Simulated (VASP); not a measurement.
# Na (P-3m1) in VASP: a series of runs

Na is run at these levels: r2SCAN; tasks: single point.

Program: VASP 6.6.1. These are calculated values, not measurements. Logs are shortened: lines on timing, memory, paths and dates and some standing lists are left out, and cuts for length are marked.

**1. The cell of the first run**

The structure is trigonal, space group P-3m1 (No. 164). The conventional cell has a = 3.767 Å, b = 3.767 Å, c = 6.154 Å, α = 90.00°, β = 90.00°, γ = 120.00°. Na (site symmetry 3m) has 12 Na at 3.53 to 4.02 Å within 4.6 Å.

**2. Single point, r2SCAN (atom 1 (Na) moved by (+0.000, -0.300) A along [1 1 0] and z)**

Contents of POSCAR:

```
Na
1.0
    3.7670009976      0.0000000000      0.0000000000
   -1.8835004988      3.2623185600      0.0000000000
    0.0000000000      0.0000000000      6.1540000000
Na
2
Direct
    0.3333333333      0.6666666667      0.2012512187
    0.6666666667      0.3333333333      0.7500000000
```

Contents of INCAR.step1:

```
SYSTEM = Na
PREC     = Accurate       ! precision mode
ENCUT    = 520            ! plane-wave cutoff, eV
ISMEAR   = 0              ! smearing method
SIGMA    = 0.15           ! smearing width, eV
LREAL    = .False.        ! projectors in reciprocal space
LASPH    = .True.         ! aspherical terms in the spheres
NELM     = 100            ! most SCF steps
NBANDS   = 14             ! bands
GGA      = PE             ! functional
ALGO     = Normal         ! electronic algorithm
EDIFF    = 1E-4           ! SCF threshold, eV
LWAVE    = .True.         ! write WAVECAR
LCHARG   = .False.        ! write CHGCAR
```

Contents of INCAR.step2:

```
SYSTEM = Na
PREC     = Accurate       ! precision mode
ENCUT    = 520            ! plane-wave cutoff, eV
EDIFF    = 1E-6           ! SCF threshold, eV
ISMEAR   = 0              ! smearing method
SIGMA    = 0.15           ! smearing width, eV
LREAL    = .False.        ! projectors in reciprocal space
LASPH    = .True.         ! aspherical terms in the spheres
NELM     = 100            ! most SCF steps
ALGO     = Normal         ! electronic algorithm
ISIF     = 2              ! what is computed and relaxed
LWAVE    = .False.        ! write WAVECAR
LCHARG   = .False.        ! write CHGCAR
METAGGA  = R2SCAN         ! meta-GGA
LMIXTAU  = .True.       
NBANDS   = 14             ! bands
ISTART   = 1
```

Contents of KPOINTS:

```
Automatic mesh
0
Gamma
  12 12 8
  0 0 0
```

Potentials or basis: VASP PAW PBE potentials, release 64 (Na_pv).

Run with:

```bash
$ cat potpaw_PBE.64/Na_pv/POTCAR > POTCAR
$ cp INCAR.step1 INCAR
$ mpirun -np 1 vasp_std > vasp.out
$ cp INCAR.step2 INCAR
$ mpirun -np 1 vasp_std > vasp.out
```

OUTCAR:

```text
SYSTEM = Na
   PREC = Accurate
   ENCUT = 520
   EDIFF = 1E-6
   ISMEAR = 0
   LREAL = .False.
   LASPH = .True.
   NELM = 100
   ISIF = 2
   METAGGA = R2SCAN
   ISTART = 1

 ion  position               nearest neighbor table
   1  0.333  0.667  0.201-
   2  0.667  0.333  0.750-

  LATTYP: Found a hexagonal cell.
 ALAT       =     3.7670009976
 C/A-ratio  =     1.6336603054

  Lattice vectors:

 A1 = (   3.7670009976,   0.0000000000,   0.0000000000)
 A2 = (  -1.8835004988,   3.2623185600,   0.0000000000)
 A3 = (   0.0000000000,   0.0000000000,   6.1540000000)

Analysis of symmetry for initial positions (statically):
=====================================================================
 Subroutine PRICEL returns:
 Original cell was already a primitive cell.

 Routine SETGRP: Setting up the symmetry group for a
 hexagonal supercell.

 Subroutine GETGRP returns: Found 12 space group operations
 (whereof  6 operations were pure point group operations)
 out of a pool of 24 trial point group operations.

The static configuration has the point symmetry C_3v.
 The point group associated with its full space group is D_3d.

Analysis of symmetry for dynamics (positions and initial velocities):
=====================================================================
 Subroutine PRICEL returns:
 Original cell was already a primitive cell.

 Routine SETGRP: Setting up the symmetry group for a
 hexagonal supercell.

 Subroutine GETGRP returns: Found 12 space group operations
 (whereof  6 operations were pure point group operations)
 out of a pool of 24 trial point group operations.

The dynamic configuration has the point symmetry C_3v.
 The point group associated with its full space group is D_3d.

 Subroutine INISYM returns: Found 12 space group operations
 (whereof  6 operations are pure point group operations),
 and found     1 'primitive' translations

----------------------------------------------------------------------------------------

                                     Primitive cell

  volume of cell :      75.6275

  direct lattice vectors                    reciprocal lattice vectors
     3.767000998  0.000000000  0.000000000     0.265463163  0.153265229  0.000000000
    -1.883500499  3.262318560  0.000000000     0.000000000  0.306530457  0.000000000
     0.000000000  0.000000000  6.154000000     0.000000000  0.000000000  0.162495938

  length of vectors
     3.767000998  3.767000998  6.154000000     0.306530457  0.306530457  0.162495938

  position of ions in fractional coordinates (direct lattice)
     0.333333333  0.666666667  0.201251219
     0.666666667  0.333333333  0.750000000

  ion indices of the primitive-cell ions
   primitive index   ion index
                 1           1
                 2           2

----------------------------------------------------------------------------------------

 KPOINTS: Automatic mesh

Automatic generation of k-mesh.
 Grid dimensions read from file:
 generate k-points for:   12   12    8

 Generating k-lattice:

  Cartesian coordinates                     Fractional coordinates (reciprocal lattice)
     0.022121930  0.012772102  0.000000000     0.083333333 -0.000000000  0.000000000
     0.000000000  0.025544205  0.000000000     0.000000000  0.083333333  0.000000000
     0.000000000  0.000000000  0.020311992     0.000000000  0.000000000  0.125000000

  Length of vectors
     0.025544205  0.025544205  0.020311992

  Shift w.r.t. Gamma in fractional coordinates (k-lattice)
     0.000000000  0.000000000  0.000000000

 Subroutine IBZKPT returns following result:
 ===========================================

 Found    131 irreducible k-points:

 Following reciprocal coordinates:
            Coordinates               Weight
  0.000000  0.000000  0.000000      1.000000
  0.083333  0.000000  0.000000      6.000000
  0.166667  0.000000  0.000000      6.000000
  0.250000  0.000000  0.000000      6.000000
  0.333333  0.000000  0.000000      6.000000
  0.416667  0.000000  0.000000      6.000000
[... 16 lines left out ...]
  0.166667  0.000000  0.125000      6.000000
  0.000000  0.166667  0.125000      6.000000
 [... further k-points ...]
   k-points           NKPTS =    131   k-points in BZ     NKDIM =    131   number of bands    NBANDS=     14
   number of dos      NEDOS =    301   number of ions     NIONS =      2
   total plane-waves  NPLWV =  37632
   dimension x,y,z NGX =    28 NGY =   28 NGZ =   48
   dimension x,y,z NGXF=    56 NGYF=   56 NGZF=   96
   ions per type =               2
   NGX,Y,Z   is equivalent  to a cutoff of  12.36, 12.36, 12.97 a.u.
   NGXF,Y,Z  is equivalent  to a cutoff of  24.71, 24.71, 25.93 a.u.
 SYSTEM =  Na
   PREC   = accura    normal or accurate (medium, high low for compatibility)
   ISTART =      1    job   : 0-new  1-cont  2-samecut
   ICHARG =      0    charge: 1-file 2-atom 10-const
   ISPIN  =      1    spin polarized calculation?
   LNONCOLLINEAR =      F non collinear calculations
   LSORBIT =      F    spin-orbit coupling
   LASPH  =      T    aspherical Exc in radial PAW
   ENCUT  =  520.0 eV  38.22 Ry    6.18 a.u.   7.00  7.00 11.44*2*pi/ulx,y,z
   NELM   =    100;   NELMIN=  2; NELMDL=  0     # of ELM steps
   EDIFF  = 0.1E-05   stopping-criterion for ELM
   LREAL  =      F    real-space projection
   EDIFFG = 0.1E-04   stopping-criterion for IOM
   NSW    =      0    number of steps for IOM
   IBRION =     -1    ionic relax: 0-MD 1-quasi-New 2-CG
   NFREE  =      0    steps in history (QN), initial steepest desc. (CG)
   ISIF   =      2    stress and relaxation
   ISYM   =      2    0-nonsym 1-usesym 2-fastsym
   POTIM  = 0.5000    time-step for ionic-motion
   TEBEG  =    0.0;   TEEND  =   0.0 temperature during run
   PSTRESS=    0.0 pullay stress
   NELECT =      14.0000    total number of electrons
   NUPDOWN=      -1.0000    fix difference up-down
   EMIN   =  10.00;   EMAX   =-10.00  energy-range for DOS
   EFERMI =   0.00;   METHOD = LEGACY
   ISMEAR =     0;   SIGMA  =   0.15  broadening in eV -4-tet -1-fermi 0-gaus
   EFERMI_NEDOS =   21; number of points for ismear=-14 and -15
   IALGO  =     38    algorithm
   IMIX   =      4    mixing-type and parameters
     AMIX     =   0.40;   BMIX     =  1.00
     AMIX_MAG =   1.60;   BMIX_MAG =  1.00
  volume/ion in A,a.u.               =      37.81       255.18
  Fermi-wavevector in a.u.,A,eV,Ry     =   0.933020  1.763152 11.844231  0.870526
  Thomas-Fermi vector in A             =   2.059678
   LORBIT       =      0    0 simple, 1 ext, 2 COOP (PROOUT), +10 PAW based schemes
   METAGGA = R2SCAN    functional components
   LHFCALC =     F    Hartree Fock is set to
   AEXX    =    0.0000 exact exchange contribution
   IVDW    =     0    specifies the selected vdW correction
   LEPSILON=     F    determine dielectric tensor
   LRPA    =     F    only Hartree local field effects (RPA)
 non-spin polarized calculation
 Gauss-broadening in eV      SIGMA  =   0.15
  energy-cutoff  :      520.00
  volume of cell :       75.63
 maximum number of plane-waves:      2059
   NGX = 13   NGY = 13   NGZ = 23

 number of electron      14.0000009 magnetization

 Free energy of the ion-electron system (eV)
  ---------------------------------------------------
  ext. energy  EPLUGINS =         0.00000000
  ---------------------------------------------------
  free energy    TOTEN  =        -7.07987063 eV

  energy without entropy =       -7.07036959  energy(sigma->0) =       -7.07512011

 E-fermi :   0.2854     XC(G=0):  -6.8571

 val. band max:        0.2422204749   @ k =   0.2500   0.2500   0.3750
 cond. band min:       0.2961577011   @ k =   0.3333   0.0833   0.5000
 fundamental gap:      0.0539372262
 Fermi energy:         0.2854107350

 k-point     1 :       0.0000    0.0000    0.0000
  band No.  band energies     occupation
      1     -25.7776      2.00000
      2     -25.7448      2.00000
      3     -25.7446      2.00000
      4     -25.7389      2.00000
      5     -25.7384      2.00000
      6     -25.7382      2.00000
      7      -3.1670      2.00000
      8       0.8161      0.00000
      9       1.4294      0.00000
     10      10.7822      0.00000
     11      10.7825      0.00000
     12      11.2862      0.00000
     13      11.2863      0.00000
     14      11.3701      0.00000

 k-point     2 :       0.0833    0.0000    0.0000
  band No.  band energies     occupation
      1     -25.7769      2.00000
      2     -25.7468      2.00000
      3     -25.7453      2.00000
      4     -25.7399      2.00000
      5     -25.7388      2.00000
      6     -25.7386      2.00000
      7      -3.0586      2.00000
      8       0.9143      0.00000
      9       1.5319      0.00000
     10       9.0831      0.00000
     11      10.0741      0.00000
     12      10.5107      0.00000
     13      12.0826      0.00000
     14      12.1890      0.00000

 k-point     3 :       0.1667    0.0000    0.0000
  band No.  band energies     occupation
      1     -25.7748      2.00000
      2     -25.7519      2.00000
      3     -25.7469      2.00000
      4     -25.7444      2.00000
      5     -25.7393      2.00000
      6     -25.7393      2.00000
      7      -2.7346      2.00000
      8       1.2088      0.00000
      9       1.8335      0.00000
     10       7.1216      0.00000
     11       9.3142      0.00000
     12       9.4355      0.00000
     13      10.7166      0.00000
     14      11.9472      0.00000
[... 324 lines left out ...]
 k-point    23 :       0.1667    0.0000    0.1250
  band No.  band energies     occupation
      1     -25.7740      2.00000
      2     -25.7521      2.00000
      3     -25.7467      2.00000
      4     -25.7444      2.00000
      5     -25.7398      2.00000
      6     -25.7395      2.00000
      7      -2.6674      2.00000
      8       0.5093      0.03480
      9       2.6469      0.00000
     10       7.1705      0.00000
     11       9.3338      0.00000
     12       9.3658      0.00000
     13      10.5034      0.00000
     14      11.4707      0.00000

 k-point    24 :       0.0000    0.1667    0.1250
  band No.  band energies     occupation
      1     -25.7741      2.00000
      2     -25.7517      2.00000
      3     -25.7467      2.00000
      4     -25.7450      2.00000
      5     -25.7395      2.00000
      6     -25.7394      2.00000
      7      -2.6674      2.00000
      8       0.5089      0.03508
      9       2.6480      0.00000
     10       7.1857      0.00000
     11       9.3203      0.00000
     12       9.3663      0.00000
     13      10.2813      0.00000
     14      11.8120      0.00000

 [... further k-points ...]

------------------------ aborting loop because EDIFF is reached ----------------------------------------

  FORCE on cell =-STRESS in cart. coord.  units (eV):
  Direction    XX          YY          ZZ          XY          YZ          ZX
  --------------------------------------------------------------------------------------
  -------------------------------------------------------------------------------------
  Total        0.0857736      0.0857736      0.0835376      0.0000000     -0.0000000     -0.0000000
  in kB        1.8171242      1.8171242      1.7697539      0.0000000     -0.0000000     -0.0000000
  external PRESSURE =       1.8013341 kB  Pullay stress =       0.0000000 kB

 VOLUME and BASIS-vectors are now :
 -----------------------------------------------------------------------------
  energy-cutoff  :      520.00
  volume of cell :       75.63
      direct lattice vectors                 reciprocal lattice vectors
     3.767000998  0.000000000  0.000000000     0.265463163  0.153265229  0.000000000
    -1.883500499  3.262318560  0.000000000     0.000000000  0.306530457  0.000000000
     0.000000000  0.000000000  6.154000000     0.000000000  0.000000000  0.162495938

 POSITION                                       TOTAL-FORCE (eV/Angst)
 -----------------------------------------------------------------------------------
     -0.00000      2.17488      1.23850         0.000000     -0.000000      0.256913
      1.88350      1.08744      4.61550        -0.000000      0.000000     -0.256913
 -----------------------------------------------------------------------------------
    total drift:                                0.000002     -0.000001     -0.000274

  FREE ENERGIE OF THE ION-ELECTRON SYSTEM (eV)
  ---------------------------------------------------
  free  energy   TOTEN  =        -7.0798706326 eV

  energy  without entropy=       -7.0703695909  energy(sigma->0) =       -7.07512011
```

Run time: 6.3 min. Hardware: 1 thread of Intel Xeon Platinum 8259CL at 2.50GHz (Skylake/Cascade Lake), shared host; peak memory 0.25 GiB.

What came out:

- Free energy: -7.0799 eV
- Pressure: 0.2 GPa
- Largest force: 0.257 eV/Å
- Band gap on the k mesh: zero (bands 7 and 8 overlap by 4.25 eV)

Forces in eV/Å, atoms in the order of the input:
```
Na   0.000  0.000  0.257
Na   0.000  0.000 -0.257
```

Levels at points of the mesh, in eV from the Fermi level:
| k point | band 4 | band 5 | band 6 | band 7 | band 8 | band 9 | band 10 | band 11 |
| --- | --- | --- | --- | --- | --- | --- | --- | --- |
| (0.00, 0.00, 0.00) | -26.02 | -26.02 | -26.02 | -3.45 | 0.53 | 1.14 | 10.50 | 10.50 |
| (0.50, 0.00, 0.00) | -26.04 | -26.03 | -26.03 | 0.19 | 0.45 | 4.04 | 4.14 | 4.71 |
| (0.00, 0.00, 0.50) | -26.03 | -26.02 | -26.02 | -2.53 | -2.18 | 5.86 | 5.90 | 10.96 |
| (0.50, 0.00, 0.50) | -26.04 | -26.03 | -26.03 | 0.93 | 1.09 | 1.74 | 1.84 | 7.80 |

Caveat: the cell differs from its parent crystal (atom 1 (Na) moved by (+0.000, -0.300) A along [1 1 0] and z); the PAW data sets were made with another functional, which shifts forces and pressure a little.

**3. Single point, r2SCAN (atom 1 (Na) moved by (+0.000, -0.150) A along [1 1 0] and z)**

Edit POSCAR of step 2 so:

```diff
@@ -8,3 +8,3 @@
 Direct
-    0.3333333333      0.6666666667      0.2012512187
+    0.3333333333      0.6666666667      0.2256256094
     0.6666666667      0.3333333333      0.7500000000
```

Contents of INCAR.step1:

```
SYSTEM = Na
  PREC = Accurate
  ENCUT = 520
  ISMEAR = 0
  SIGMA = 0.15
  LREAL = .FALSE.
  LASPH = .TRUE.
  NELM = 80
  NBANDS = 14
  GGA = PE
  ALGO = Normal
  EDIFF = 1E-4
  LWAVE = .TRUE.
  LCHARG = .FALSE.
```

Contents of INCAR.step2:

```
SYSTEM = Na
  PREC = Accurate
  ENCUT = 520
  EDIFF = 1E-6
  ISMEAR = 0
  SIGMA = 0.15
  LREAL = .FALSE.
  LASPH = .TRUE.
  NELM = 80
  ALGO = Normal
  ISIF = 2
  LWAVE = .FALSE.
  LCHARG = .FALSE.
  METAGGA = R2SCAN
  LMIXTAU = .TRUE.
  NBANDS = 14
  ISTART = 1
```

Contents of KPOINTS:

```
regular mesh
0
G
  12 12 8
  0 0 0
```

Potentials or basis: VASP PAW PBE potentials, release 64 (Na_pv).

Run with:

```bash
$ cat potpaw_PBE.64/Na_pv/POTCAR > POTCAR
$ cp INCAR.step1 INCAR
$ mpirun -np 1 vasp_std > vasp.out
$ cp INCAR.step2 INCAR
$ mpirun -np 1 vasp_std > vasp.out
```

OUTCAR:

```text
SYSTEM = Na
   PREC = Accurate
   ENCUT = 520
   EDIFF = 1E-6
   ISMEAR = 0
   LREAL = .FALSE.
   LASPH = .TRUE.
   NELM = 80
   ISIF = 2
   METAGGA = R2SCAN
   ISTART = 1

 ion  position               nearest neighbor table
   1  0.333  0.667  0.226-
   2  0.667  0.333  0.750-

  LATTYP: Found a hexagonal cell.
 ALAT       =     3.7670009976
 C/A-ratio  =     1.6336603054

  Lattice vectors:

 A1 = (   3.7670009976,   0.0000000000,   0.0000000000)
[... 594 lines left out ...]
 [... further k-points ...]

------------------------ aborting loop because EDIFF is reached ----------------------------------------

  FORCE on cell =-STRESS in cart. coord.  units (eV):
  Direction    XX          YY          ZZ          XY          YZ          ZX
  --------------------------------------------------------------------------------------
  -------------------------------------------------------------------------------------
  Total        0.0452055      0.0452055     -0.0054347      0.0000000      0.0000000      0.0000000
  in kB        0.9576838      0.9576838     -0.1151339      0.0000000      0.0000000      0.0000000
  external PRESSURE =       0.6000779 kB  Pullay stress =       0.0000000 kB

 VOLUME and BASIS-vectors are now :
 -----------------------------------------------------------------------------
  energy-cutoff  :      520.00
  volume of cell :       75.63
      direct lattice vectors                 reciprocal lattice vectors
     3.767000998  0.000000000  0.000000000     0.265463163  0.153265229  0.000000000
    -1.883500499  3.262318560  0.000000000     0.000000000  0.306530457  0.000000000
     0.000000000  0.000000000  6.154000000     0.000000000  0.000000000  0.162495938

 POSITION                                       TOTAL-FORCE (eV/Angst)
 -----------------------------------------------------------------------------------
     -0.00000      2.17488      1.38850         0.000000      0.000000      0.107427
      1.88350      1.08744      4.61550        -0.000000      0.000000     -0.107427
 -----------------------------------------------------------------------------------
    total drift:                                0.000002     -0.000001      0.000829

  FREE ENERGIE OF THE ION-ELECTRON SYSTEM (eV)
  ---------------------------------------------------
  free  energy   TOTEN  =        -7.1064037077 eV

  energy  without entropy=       -7.0975542903  energy(sigma->0) =       -7.10197900
```

It took 6 min on 1 thread of Intel Xeon Platinum 8259CL at 2.50GHz (Skylake/Cascade Lake), shared host; peak memory 0.25 GiB.

Results:

* Free energy: -7.1064 eV
* Pressure: 0.1 GPa
* Largest force: 0.107 eV/Å
* Band gap on the k mesh: zero (bands 7 and 8 overlap by 4.41 eV)

Forces in eV/Å, atoms in the order of the input:
```
Na   0.000  0.000  0.107
Na   0.000  0.000 -0.107
```

Caveat: the cell differs from its parent crystal (atom 1 (Na) moved by (+0.000, -0.150) A along [1 1 0] and z); the PAW data sets were made with another functional, which shifts forces and pressure a little.

The gap in the log of VASP goes by the Fermi energy; the results here count the filled bands.